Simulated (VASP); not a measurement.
A run of VASP 6.6.1 is set up as follows.

INCAR

```
  PREC = Accurate
  ENCUT = 500
  EDIFF = 1E-6
  ISMEAR = 0
  SIGMA = 0.02
  LREAL = False
  LASPH = True
  NELM = 120
  ALGO = Normal
  ISIF = 2
  LWAVE = False
  LCHARG = False
  GGA = PE
  NBANDS = 16
  GGA_COMPAT = False
```

KPOINTS

```
Automatic mesh
0
Gamma
  12 12 12
```

Contents of POSCAR:

```
GaAs
1.0
    0.0000000000      2.8726958254      2.8726958254
    2.8726958254      0.0000000000      2.8726958254
    2.8726958254      2.8726958254      0.0000000000
Ga As
1 1
Direct
    0.0000000000      0.0000000000      0.0000000000
    0.2500000000      0.2500000000      0.2500000000
```

Potentials or basis: VASP PAW PBE potentials, release 64 (Ga_d, As).

Launch:

```sh
$ cat potpaw_PBE.64/Ga_d/POTCAR potpaw_PBE.64/As/POTCAR > POTCAR
$ mpirun -np 1 vasp_std > vasp.out
```

Task: Estimate the band gap on the k mesh.

Result: 0.16 eV.

Task: Predict the pressure.

Result: 0.1 GPa.

Caveat: semilocal functionals underestimate gaps, and a narrow one can read as zero.

The PBE single point behind this (2 atoms in its input) took 48 s of wall time on one MPI rank of AMD EPYC (Zen 3). The host was shared with other jobs, which can slow a run.
